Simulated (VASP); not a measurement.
# Co (P6_3/mmc) in VASP: a series of runs, part 2 of 2

VASP 6.6.1.

## 4. Single point, RPBE+D3(BJ), collinear spin, ferromagnetic start

This run uses another cell than the first one, of 10.69 Å³/atom.

Input file INCAR:

```
PREC = Accurate
ENCUT = 520
EDIFF = 1E-6
ISMEAR = -1
SIGMA = 0.05
LREAL = F
LASPH = T
NELM = 150
ALGO = Normal
ISIF = 2
LWAVE = F
LCHARG = F
ISPIN = 2
MAGMOM = 2 2 2 2
LORBIT = 11
LMAXMIX = 4
GGA = RP
IVDW = 12
NBANDS = 30
```

Input file KPOINTS:

```
Automatic mesh
0
Gamma
  12 12 4
```

Input file POSCAR:

```
Co
1.0
    2.4705617809      0.0000000000      0.0000000000
   -1.2352808905      2.1395692639      0.0000000000
    0.0000000000      0.0000000000      8.0882338000
Co
4
Direct
    0.6666666667      0.3333333333      0.7500000000
    0.0000000000      0.0000000000      0.5000000000
    0.3333333333      0.6666666667      0.2500000000
    0.0000000000      0.0000000000      0.0000000000
```

Potentials or basis: VASP PAW PBE potentials, release 64 (Co).

Launch:

```bash
$ cat potpaw_PBE.64/Co/POTCAR > POTCAR
$ mpirun -np 1 vasp_std > vasp.out
```

OUTCAR:

```text
PREC = Accurate
   ENCUT = 520
   EDIFF = 1E-6
   ISMEAR = -1
   LREAL = F
   LASPH = T
   NELM = 150
   ISIF = 2
   ISPIN = 2
   LORBIT = 11
   GGA = RP
   IVDW = 12
 IVDW          = 12

 ion  position               nearest neighbor table
   1  0.667  0.333  0.750-   2 2.47   4 2.47   2 2.47   4 2.47   2 2.47   4 2.47
   2  0.000  0.000  0.500-   1 2.47   3 2.47   1 2.47   3 2.47   1 2.47   3 2.47
   3  0.333  0.667  0.250-   2 2.47   4 2.47   2 2.47   4 2.47   2 2.47   4 2.47
   4  0.000  0.000  0.000-   1 2.47   3 2.47   1 2.47   3 2.47   1 2.47   3 2.47

  LATTYP: Found a hexagonal cell.
 ALAT       =     2.4705617809
 C/A-ratio  =     3.2738439745

  Lattice vectors:

 A1 = (   2.4705617809,   0.0000000000,   0.0000000000)
 A2 = (  -1.2352808905,   2.1395692639,   0.0000000000)
 A3 = (   0.0000000000,   0.0000000000,   8.0882338000)

Analysis of symmetry for initial positions (statically):
=====================================================================
 Subroutine PRICEL returns:
 Original cell was already a primitive cell.
[... 1794 lines left out ...]

  FORCE on cell =-STRESS in cart. coord.  units (eV):
  Direction    XX          YY          ZZ          XY          YZ          ZX
  --------------------------------------------------------------------------------------
  -------------------------------------------------------------------------------------
  Total      -5.29808    -5.29808    -6.34006     0.00000     0.00000     0.00000
  in kB    -198.54236  -198.54236  -237.58985     0.00000     0.00000     0.00000
  external pressure =     -211.56 kB  Pullay stress =        0.00 kB

 VOLUME and BASIS-vectors are now :
 -----------------------------------------------------------------------------
  energy-cutoff  :      520.00
  volume of cell :       42.75
      direct lattice vectors                 reciprocal lattice vectors
     2.470561781  0.000000000  0.000000000     0.404766239  0.233691897  0.000000000
    -1.235280890  2.139569264  0.000000000     0.000000000  0.467383794  0.000000000
     0.000000000  0.000000000  8.088233800     0.000000000  0.000000000  0.123636386

 POSITION                                       TOTAL-FORCE (eV/Angst)
 -----------------------------------------------------------------------------------
      1.23528      0.71319      6.06618        -0.000000     -0.000000     -0.000000
      0.00000      0.00000      4.04412        -0.000000      0.000000      0.000000
     -0.00000      1.42638      2.02206         0.000000      0.000000      0.000000
      0.00000      0.00000      0.00000        -0.000000      0.000000      0.000000
 -----------------------------------------------------------------------------------
    total drift:                                0.000000     -0.000000      0.000000

  FREE ENERGIE OF THE ION-ELECTRON SYSTEM (eV)
  ---------------------------------------------------
  free  energy   TOTEN  =       -34.5851030678 eV

  energy  without entropy=      -34.5519727160  energy(sigma->0) =      -34.56853789

 total charge

# of ion       s       p       d       tot
------------------------------------------
    1        0.499   0.541   7.260   8.300
    2        0.500   0.537   7.269   8.305
    3        0.499   0.541   7.260   8.300
    4        0.500   0.537   7.269   8.305
--------------------------------------------------
tot          1.998   2.156  29.058  33.211

 magnetization (x)

# of ion       s       p       d       tot
------------------------------------------
    1       -0.014  -0.056   1.751   1.682
    2       -0.014  -0.052   1.729   1.663
    3       -0.014  -0.056   1.751   1.682
    4       -0.014  -0.052   1.729   1.663
--------------------------------------------------
tot         -0.055  -0.216   6.961   6.689
```

OSZICAR:

```text
N       E                     dE             d eps       ncg     rms          rms(c)
DAV:   1     0.241589195025E+03    0.24159E+03   -0.15720E+04  6976   0.164E+03
DAV:   2    -0.146137905814E+02   -0.25620E+03   -0.23867E+03  6840   0.309E+02
DAV:   3    -0.294209949334E+02   -0.14807E+02   -0.13969E+02  7584   0.101E+02
DAV:   4    -0.296859058267E+02   -0.26491E+00   -0.26450E+00  8510   0.132E+01
DAV:   5    -0.296961160228E+02   -0.10210E-01   -0.10209E-01  9342   0.201E+00    0.210E+01
DAV:   6    -0.265855418970E+02    0.31106E+01   -0.22890E+01  7628   0.707E+01    0.939E+00
DAV:   7    -0.264183688753E+02    0.16717E+00   -0.42747E+00  7906   0.370E+01    0.115E+01
DAV:   8    -0.266339186830E+02   -0.21555E+00   -0.53206E+00  7984   0.459E+01    0.124E+01
DAV:   9    -0.260168456677E+02    0.61707E+00   -0.14445E+00  8332   0.249E+01    0.254E+00
DAV:  10    -0.259972020689E+02    0.19644E-01   -0.12590E-01  8212   0.412E+00    0.764E-01
DAV:  11    -0.259963794464E+02    0.82262E-03   -0.11832E-02  8196   0.952E-01    0.362E-01
DAV:  12    -0.259969153932E+02   -0.53595E-03   -0.11004E-03  9960   0.347E-01    0.152E-01
DAV:  13    -0.259971445845E+02   -0.22919E-03   -0.26643E-04  8894   0.213E-01    0.802E-02
DAV:  14    -0.259971418495E+02    0.27350E-05   -0.12608E-04 10754   0.209E-01    0.409E-02
DAV:  15    -0.259971445630E+02   -0.27135E-05   -0.18696E-05  8366   0.651E-02    0.256E-02
DAV:  16    -0.259971422709E+02    0.22920E-05   -0.11029E-05  6650   0.691E-02    0.102E-02
DAV:  17    -0.259971423912E+02   -0.12027E-06   -0.14026E-06  3992   0.213E-02
   1 F= -.34585103E+02 E0= -.34568538E+02  d E =-.331304E-01  mag=     6.6185
```

stdout:

```text
POSCAR found type information on POSCAR Co
 POSCAR found :  1 types and       4 ions
 scaLAPACK will be used
 -----------------------------------------------------------------------------
|                                                                             |
|                                                                             |
|     You enforced a specific xc type in the INCAR file but a different       |
|     I HOPE YOU KNOW WHAT YOU ARE DOING!                                     |
|                                                                             |
 -----------------------------------------------------------------------------

 LDA part: xc-table for (Slater+PW92), standard interpolation
 POSCAR, INCAR and KPOINTS ok, starting setup
 FFT: planning ... GRIDC
 FFT: planning ... GRID_SOFT
 FFT: planning ... GRID
 WAVECAR not read
 entering main loop
```

Run time: 78 s. Hardware: 1 thread of AMD EPYC 9R45 (Zen 5), shared host; peak memory 0.21 GiB.

What came out:

| Quantity | Value |
| --- | --- |
| Free energy | -34.5851 eV |
| Pressure | -21.2 GPa |
| Net moment | 6.62 μB per cell |
| Site moments | Co +1.68, +1.66 (each value once) μB |
| Valence electrons inside the program's atomic spheres | Co 8.30 |
| Dispersion energy per atom | -2.147 eV |

Caveat: the cell stands under tension; the dispersion term is far too large for a dense solid, which distorts pressure and volume; the PAW data sets were made with another functional, which shifts forces and pressure a little.

## 5. The runs side by side

| level | cell | gap on the mesh (eV) | pressure (GPa) | moment (μB) |
| --- | --- | --- | --- | --- |
| RPBE+D3(BJ) | a = 2.454, b = 2.454, c = 8.034 Å, angles 90.0, 90.0, 120.0°, 4 atoms | none | -17.4 | 6.54 |
| BLYP+D3(BJ) | a = 2.454, b = 2.454, c = 8.034 Å, angles 90.0, 90.0, 120.0°, 4 atoms | none | 2.4 | 6.26 |
| RPBE+D3(BJ) | a = 2.471, b = 2.471, c = 8.088 Å, angles 90.0, 90.0, 120.0°, 4 atoms | none | -21.2 | 6.62 |

Alike in all rows: task single point; potentials or basis VASP PAW PBE potentials, release 64 (Co); spin collinear, ferromagnetic start; k mesh 12 × 12 × 4; cutoff (eV) 520; smearing fermi-dirac 0.05 eV.

Caveats: the PAW data sets were made with another functional, which shifts forces and pressure a little; the cell stands under tension (at least some runs); the dispersion term is far too large for a dense solid, which distorts pressure and volume (at least some runs).

Absolute energies hang on the potentials; compare differences alone.
